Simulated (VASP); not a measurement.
# Ga2SbAs (an interface model) in VASP: notebook

Ga2SbAs (an interface model) is run at these levels: PBEsol; tasks: single point.

Program: VASP 6.6.1. These are calculated values, not measurements. Logs are shortened: lines on timing, memory, paths and dates and some standing lists are left out, and cuts for length are marked.

## (1) The cell of the first run

The cell holds layers of an interface, 4 atoms: a = 4.002 Å, b = 4.002 Å, c = 6.057 Å, α = 90.00°, β = 90.00°, γ = 90.00°.

## (2) Single point, PBEsol

The input, INCAR:

```
SYSTEM = Ga2SbAs
PREC = Accurate
ENCUT = 400
EDIFF = 1E-6
ISMEAR = -1
SIGMA = 0.05
LREAL = .False.
LASPH = .True.
NELM = 120
ALGO = Normal
ISIF = 2
LWAVE = .False.
LCHARG = .True.
GGA = PS
LELF = .True.
LVHAR = .True.
NBANDS = 26
GGA_COMPAT = .False.
```

The input, KPOINTS:

```
regular mesh
0
Gamma
  6 6 4
  0 0 0
```

The input, POSCAR:

```
Ga2SbAs
1.0
    2.8300000000      2.8300000000      0.0000000000
   -2.8300000000      2.8300000000      0.0000000000
    0.0000000000      0.0000000000      6.0567190000
Ga As Sb
2 1 1
Direct
    0.0000000000      0.0000000000      0.0000000000
    0.5000000000      0.5000000000      0.4672500000
    0.5000000000      0.0000000000      0.2336250000
    0.0000000000      0.5000000000      0.7336250000
```

Potentials or basis: VASP PAW PBE potentials, release 64 (Ga_d, As, Sb).

The run is started by

```
$ cat potpaw_PBE.64/Ga_d/POTCAR potpaw_PBE.64/As/POTCAR potpaw_PBE.64/Sb/POTCAR > POTCAR
$ mpirun -np 1 vasp_std > vasp.out
```

OUTCAR:

```text
SYSTEM = Ga2SbAs
   PREC = Accurate
   ENCUT = 400
   EDIFF = 1E-6
   ISMEAR = -1
   LREAL = .False.
   LASPH = .True.
   NELM = 120
   ISIF = 2
   GGA = PS

 ion  position               nearest neighbor table
   1  0.000  0.000  0.000-   3 2.45   3 2.45   4 2.57   4 2.57
   2  0.500  0.500  0.467-   3 2.45   3 2.45   4 2.57   4 2.57
   3  0.500  0.000  0.234-   2 2.45   2 2.45   1 2.45   1 2.45
   4  0.000  0.500  0.734-   1 2.57   1 2.57   2 2.57   2 2.57

  LATTYP: Found a simple tetragonal cell.
 ALAT       =     4.0022243815
 C/A-ratio  =     1.5133381896

  Lattice vectors:

 A1 = (   2.8300000000,   2.8300000000,   0.0000000000)
 A2 = (  -2.8300000000,   2.8300000000,   0.0000000000)
 A3 = (   0.0000000000,   0.0000000000,   6.0567190000)

Analysis of symmetry for initial positions (statically):
=====================================================================
 Subroutine PRICEL returns:
 Original cell was already a primitive cell.

 Routine SETGRP: Setting up the symmetry group for a
 simple tetragonal supercell.

 Subroutine GETGRP returns: Found  8 space group operations
 (whereof  4 operations were pure point group operations)
 out of a pool of 16 trial point group operations.

The static configuration has the point symmetry C_2v.
 The point group associated with its full space group is D_2d.

Analysis of symmetry for dynamics (positions and initial velocities):
=====================================================================
 Subroutine PRICEL returns:
 Original cell was already a primitive cell.

 Routine SETGRP: Setting up the symmetry group for a
 simple tetragonal supercell.

 Subroutine GETGRP returns: Found  8 space group operations
 (whereof  4 operations were pure point group operations)
 out of a pool of 16 trial point group operations.

The dynamic configuration has the point symmetry C_2v.
 The point group associated with its full space group is D_2d.

 Subroutine INISYM returns: Found  8 space group operations
 (whereof  4 operations are pure point group operations),
 and found     1 'primitive' translations

----------------------------------------------------------------------------------------

                                     Primitive cell

  volume of cell :      97.0153

  direct lattice vectors                    reciprocal lattice vectors
     2.830000000  2.830000000  0.000000000     0.176678445  0.176678445  0.000000000
    -2.830000000  2.830000000  0.000000000    -0.176678445  0.176678445  0.000000000
     0.000000000  0.000000000  6.056719000     0.000000000  0.000000000  0.165105893

  length of vectors
     4.002224382  4.002224382  6.056719000     0.249861053  0.249861053  0.165105893

  position of ions in fractional coordinates (direct lattice)
     0.000000000  0.000000000  0.000000000
     0.500000000  0.500000000  0.467250000
     0.500000000  0.000000000  0.233625000
     0.000000000  0.500000000  0.733625000

  ion indices of the primitive-cell ions
   primitive index   ion index
                 1           1
                 2           2
                 3           3
                 4           4

----------------------------------------------------------------------------------------

 KPOINTS: regular mesh

Automatic generation of k-mesh.
 Grid dimensions read from file:
 generate k-points for:    6    6    4

 Generating k-lattice:

  Cartesian coordinates                     Fractional coordinates (reciprocal lattice)
     0.029446408  0.029446408  0.000000000     0.166666667  0.000000000  0.000000000
    -0.029446408  0.029446408  0.000000000     0.000000000  0.166666667  0.000000000
     0.000000000  0.000000000  0.041276473     0.000000000  0.000000000  0.250000000

  Length of vectors
     0.041643509  0.041643509  0.041276473

  Shift w.r.t. Gamma in fractional coordinates (k-lattice)
     0.000000000  0.000000000  0.000000000

 Subroutine IBZKPT returns following result:
 ===========================================

 Found     30 irreducible k-points:

 Following reciprocal coordinates:
            Coordinates               Weight
  0.000000  0.000000  0.000000      1.000000
  0.166667  0.000000  0.000000      4.000000
  0.333333  0.000000  0.000000      4.000000
  0.500000  0.000000  0.000000      2.000000
  0.166667  0.166667  0.000000      4.000000
  0.333333  0.166667  0.000000      8.000000
[... 16 lines left out ...]
  0.333333  0.000000  0.500000      4.000000
  0.500000  0.000000  0.500000      2.000000
 [... further k-points ...]
   k-points           NKPTS =     30   k-points in BZ     NKDIM =     30   number of bands    NBANDS=     26
   number of dos      NEDOS =    301   number of ions     NIONS =      4
   total plane-waves  NPLWV =  31360
   dimension x,y,z NGX =    28 NGY =   28 NGZ =   40
   dimension x,y,z NGXF=    56 NGYF=   56 NGZF=   80
   ions per type =               2   1   1
   NGX,Y,Z   is equivalent  to a cutoff of  11.63, 11.63, 10.98 a.u.
   NGXF,Y,Z  is equivalent  to a cutoff of  23.26, 23.26, 21.96 a.u.
 SYSTEM =  Ga2SbAs
   PREC   = accura    normal or accurate (medium, high low for compatibility)
   ISTART =      0    job   : 0-new  1-cont  2-samecut
   ICHARG =      2    charge: 1-file 2-atom 10-const
   ISPIN  =      1    spin polarized calculation?
   LNONCOLLINEAR =      F non collinear calculations
   LSORBIT =      F    spin-orbit coupling
   LASPH  =      T    aspherical Exc in radial PAW
   ENCUT  =  400.0 eV  29.40 Ry    5.42 a.u.   6.53  6.53  9.88*2*pi/ulx,y,z
   NELM   =    120;   NELMIN=  2; NELMDL= -5     # of ELM steps
   EDIFF  = 0.1E-05   stopping-criterion for ELM
   LREAL  =      F    real-space projection
   EDIFFG = 0.1E-04   stopping-criterion for IOM
   NSW    =      0    number of steps for IOM
   IBRION =     -1    ionic relax: 0-MD 1-quasi-New 2-CG
   NFREE  =      0    steps in history (QN), initial steepest desc. (CG)
   ISIF   =      2    stress and relaxation
   ISYM   =      2    0-nonsym 1-usesym 2-fastsym
   POTIM  = 0.5000    time-step for ionic-motion
   TEBEG  =    0.0;   TEEND  =   0.0 temperature during run
   PSTRESS=    0.0 pullay stress
   NELECT =      36.0000    total number of electrons
   NUPDOWN=      -1.0000    fix difference up-down
   EMIN   =  10.00;   EMAX   =-10.00  energy-range for DOS
   EFERMI =   0.00;   METHOD = LEGACY
   ISMEAR =    -1;   SIGMA  =   0.05  broadening in eV -4-tet -1-fermi 0-gaus
   EFERMI_NEDOS =   21; number of points for ismear=-14 and -15
   IALGO  =     38    algorithm
   IMIX   =      4    mixing-type and parameters
     AMIX     =   0.40;   BMIX     =  1.00
     AMIX_MAG =   1.60;   BMIX_MAG =  1.00
  volume/ion in A,a.u.               =      24.25       163.67
  Fermi-wavevector in a.u.,A,eV,Ry     =   1.176420  2.223111 18.829959  1.383963
  Thomas-Fermi vector in A             =   2.312784
   LORBIT       =      0    0 simple, 1 ext, 2 COOP (PROOUT), +10 PAW based schemes
   GGA     = PS    functional components
   LHFCALC =     F    Hartree Fock is set to
   AEXX    =    0.0000 exact exchange contribution
   IVDW    =     0    specifies the selected vdW correction
   LEPSILON=     F    determine dielectric tensor
   LRPA    =     F    only Hartree local field effects (RPA)
 non-spin polarized calculation
  energy-cutoff  :      400.00
  volume of cell :       97.02
 maximum number of plane-waves:      1780
 NGX is ok and might be reduce to    28
   NGX = 13   NGY = 13   NGZ = 19

 number of electron      36.0000019 magnetization

 Free energy of the ion-electron system (eV)
  ---------------------------------------------------
  ext. energy  EPLUGINS =         0.00000000
  ---------------------------------------------------
  free energy    TOTEN  =       -16.98649773 eV

  energy without entropy =      -16.98279930  energy(sigma->0) =      -16.98464852

 E-fermi :   5.1037     XC(G=0):  -9.7451

 val. band max:        5.0947530620   @ k =   0.5000   0.0000   0.5000
 cond. band min:       5.1039628395   @ k =   0.0000   0.0000   0.0000
 fundamental gap:      0.0092097775
 Fermi energy:         5.1037078691

 k-point     1 :       0.0000    0.0000    0.0000
  band No.  band energies     occupation
      1     -10.2370      2.00000
      2     -10.1528      2.00000
      3     -10.1457      2.00000
      4     -10.1457      2.00000
      5     -10.1051      2.00000
      6     -10.1051      2.00000
[... 18 lines left out ...]
     25      11.2483      0.00000
     26      13.5007      0.00000

 k-point     2 :       0.1667    0.0000    0.0000
  band No.  band energies     occupation
      1     -10.2340      2.00000
      2     -10.1569      2.00000
      3     -10.1472      2.00000
      4     -10.1429      2.00000
      5     -10.1121      2.00000
      6     -10.1078      2.00000
[... 18 lines left out ...]
     25      12.2909      0.00000
     26      13.0933      0.00000

 k-point     3 :       0.3333    0.0000    0.0000
  band No.  band energies     occupation
      1     -10.2311      2.00000
      2     -10.1772      2.00000
      3     -10.1372      2.00000
      4     -10.1352      2.00000
      5     -10.1222      2.00000
      6     -10.1151      2.00000
[... 18 lines left out ...]
     25      11.5685      0.00000
     26      11.7663      0.00000

 k-point     4 :       0.5000    0.0000    0.0000
  band No.  band energies     occupation
      1     -10.2317      2.00000
      2     -10.1861      2.00000
      3     -10.1328      2.00000
      4     -10.1258      2.00000
      5     -10.1254      2.00000
      6     -10.1247      2.00000
[... 18 lines left out ...]
     25      10.3754      0.00000
     26      10.5190      0.00000
[... 496 lines left out ...]
      1     -10.2209      2.00000
      2     -10.1777      2.00000
      3     -10.1348      2.00000
      4     -10.1306      2.00000
      5     -10.1255      2.00000
      6     -10.1221      2.00000
[... 18 lines left out ...]
     25      10.3692      0.00000
     26      10.8051      0.00000

 k-point    23 :       0.3333    0.0000    0.5000
  band No.  band energies     occupation
      1     -10.2276      2.00000
      2     -10.1830      2.00000
      3     -10.1370      2.00000
      4     -10.1301      2.00000
      5     -10.1297      2.00000
      6     -10.1253      2.00000
[... 18 lines left out ...]
     25      11.5182      0.00000
     26      12.3891      0.00000

 k-point    24 :       0.5000    0.0000    0.5000
  band No.  band energies     occupation
      1     -10.2329      2.00000
      2     -10.1881      2.00000
      3     -10.1359      2.00000
      4     -10.1297      2.00000
      5     -10.1291      2.00000
      6     -10.1278      2.00000
[... 18 lines left out ...]
     25      11.5726      0.00000
     26      11.9720      0.00000

 [... further k-points ...]

------------------------ aborting loop because EDIFF is reached ----------------------------------------

  FORCE on cell =-STRESS in cart. coord.  units (eV):
  Direction    XX          YY          ZZ          XY          YZ          ZX
  --------------------------------------------------------------------------------------
  -------------------------------------------------------------------------------------
  Total        2.8827912      2.8827912      0.4563180     -0.0000000      0.0000000      0.0000000
  in kB       47.6083875     47.6083875      7.5359480     -0.0000000      0.0000000      0.0000000
  external PRESSURE =      34.2509077 kB  Pullay stress =       0.0000000 kB

 VOLUME and BASIS-vectors are now :
 -----------------------------------------------------------------------------
  energy-cutoff  :      400.00
  volume of cell :       97.02
      direct lattice vectors                 reciprocal lattice vectors
     2.830000000  2.830000000  0.000000000     0.176678445  0.176678445  0.000000000
    -2.830000000  2.830000000  0.000000000    -0.176678445  0.176678445  0.000000000
     0.000000000  0.000000000  6.056719000     0.000000000  0.000000000  0.165105893

 POSITION                                       TOTAL-FORCE (eV/Angst)
 -----------------------------------------------------------------------------------
      0.00000      0.00000      0.00000         0.000000     -0.000000      0.116871
      0.00000      2.83000      2.83000         0.000000     -0.000000     -0.116871
      1.41500      1.41500      1.41500        -0.000000      0.000000      0.000000
     -1.41500      1.41500      4.44336         0.000000     -0.000000      0.000000
 -----------------------------------------------------------------------------------
    total drift:                               -0.000000      0.000000     -0.000223

  FREE ENERGIE OF THE ION-ELECTRON SYSTEM (eV)
  ---------------------------------------------------
  free  energy   TOTEN  =       -16.9864977293 eV

  energy  without entropy=      -16.9827993024  energy(sigma->0) =      -16.98464852
```

It took 53 s on 1 thread of Intel Xeon Platinum 8259CL at 2.50GHz (Skylake/Cascade Lake), shared host; peak memory 0.2 GiB.

Results:

| Item | Value |
| --- | --- |
| Free energy | -16.9865 eV |
| Pressure | 3.4 GPa |
| Largest force | 0.117 eV/Å |
| Band gap on the k mesh | zero (band 18 reaches 5.10 eV, above the bottom of band 19 at 5.09 eV) |

Forces on the atoms (eV/Å):
```
Ga   0.000  0.000  0.117
Ga   0.000  0.000 -0.117
As   0.000  0.000  0.000
Sb   0.000  0.000  0.000
```

Stress tensor (GPa, compression positive):
```
4.76 0.00 0.00
0.00 4.76 0.00
0.00 0.00 0.75
```

Levels at points of the mesh, in eV from the Fermi level:
```
           k point  band 14  band 15  band 16  band 17  band 18  band 19  band 20  band 21  band 22  band 23
(0.00, 0.00, 0.00)    -2.84    -2.84    -0.56    -0.03     0.00     0.00     1.23     1.56     2.93     2.93
(0.50, 0.00, 0.00)    -6.02    -4.01    -3.97    -1.76    -0.72     1.93     2.99     4.22     4.69     4.91
(0.50, 0.50, 0.00)    -7.21    -3.38    -3.22    -3.22    -2.94     0.68     0.70     0.70     0.83     8.50
(0.00, 0.00, 0.50)    -4.41    -2.28    -2.28    -1.34    -1.34     1.39     1.56     2.55     3.18     5.69
(0.50, 0.00, 0.50)    -6.97    -1.82    -1.72    -1.71    -0.62    -0.01     0.81     3.53     3.99     4.05
(0.50, 0.50, 0.50)    -7.06    -3.96    -3.96    -3.80    -3.65     3.44     3.44     3.58     3.94     4.00
```

Caveat: the PAW data sets were made with another functional, which shifts forces and pressure a little; spin-orbit coupling is left out, which moves the levels of the heavy elements.

## (3) Single point, PBEsol

This run uses another cell than the first one, of 24.41 Å³/atom, 1.007 times its volume.

The input, INCAR:

```
SYSTEM = Ga2SbAs
PREC = Accurate
ENCUT = 400
EDIFF = 1E-6
ISMEAR = -1
SIGMA = 0.05
LREAL = .FALSE.
LASPH = .TRUE.
NELM = 120
ALGO = Normal
ISIF = 2
LWAVE = .FALSE.
LCHARG = .TRUE.
GGA = PS
LELF = .TRUE.
LVHAR = .TRUE.
NBANDS = 26
GGA_COMPAT = .FALSE.
```

The input, KPOINTS:

```
regular mesh
0
G
  6 6 4
  0 0 0
```

The input, POSCAR:

```
Ga2SbAs
1.0
    2.8300000000      2.8300000000      0.0000000000
   -2.8300000000      2.8300000000      0.0000000000
    0.0000000000      0.0000000000      6.0964748884
Ga As Sb
2 1 1
Direct
    0.0000000000      0.0000000000      0.0014430000
    0.5000000000      0.5000000000      0.4658070000
    0.5000000000      0.0000000000      0.2336250000
    0.0000000000      0.5000000000      0.7336250000
```

Potentials or basis: VASP PAW PBE potentials, release 64 (Ga_d, As, Sb).

The run is started by

```
$ cat potpaw_PBE.64/Ga_d/POTCAR potpaw_PBE.64/As/POTCAR potpaw_PBE.64/Sb/POTCAR > POTCAR
$ mpirun -np 1 vasp_std > vasp.out
```

Wall time 50 s (1 thread of Intel Xeon Platinum 8259CL at 2.50GHz (Skylake/Cascade Lake), shared host); peak memory 0.2 GiB.

The run converged. Its results:

```
Free energy            : -16.9897 eV
Pressure               : 2.9 GPa
Largest force          : 0.004 eV/Å
Band gap on the k mesh : zero (band 18 reaches 5.06 eV, above the bottom of band 19 at 5.01 eV)
```

Forces in eV/Å, atoms in the order of the input:
```
Ga   0.000  0.000 -0.004
Ga   0.000  0.000  0.004
As   0.000  0.000  0.000
Sb   0.000  0.000  0.000
```

Stress tensor (GPa, compression positive):
```
4.40 0.00 0.00
0.00 4.40 0.00
0.00 0.00 0.00
```

Levels at points of the mesh, in eV from the Fermi level:
| k point | band 15 | band 16 | band 17 | band 18 | band 19 | band 20 | band 21 | band 22 |
| --- | --- | --- | --- | --- | --- | --- | --- | --- |
| (0.00, 0.00, 0.00) | -2.82 | -0.59 | -0.09 | 0.02 | 0.02 | 1.25 | 1.58 | 2.92 |
| (0.50, 0.00, 0.00) | -4.01 | -3.96 | -1.77 | -0.65 | 1.91 | 3.02 | 4.16 | 4.64 |
| (0.50, 0.50, 0.00) | -3.38 | -3.22 | -3.22 | -2.91 | 0.63 | 0.68 | 0.68 | 0.87 |
| (0.00, 0.00, 0.50) | -2.29 | -2.29 | -1.28 | -1.28 | 1.40 | 1.58 | 2.53 | 3.20 |
| (0.50, 0.00, 0.50) | -1.84 | -1.74 | -1.73 | -0.56 | -0.04 | 0.75 | 3.49 | 4.01 |
| (0.50, 0.50, 0.50) | -3.93 | -3.93 | -3.79 | -3.62 | 3.35 | 3.35 | 3.57 | 3.90 |

Caveat: the PAW data sets were made with another functional, which shifts forces and pressure a little; spin-orbit coupling is left out, which moves the levels of the heavy elements.
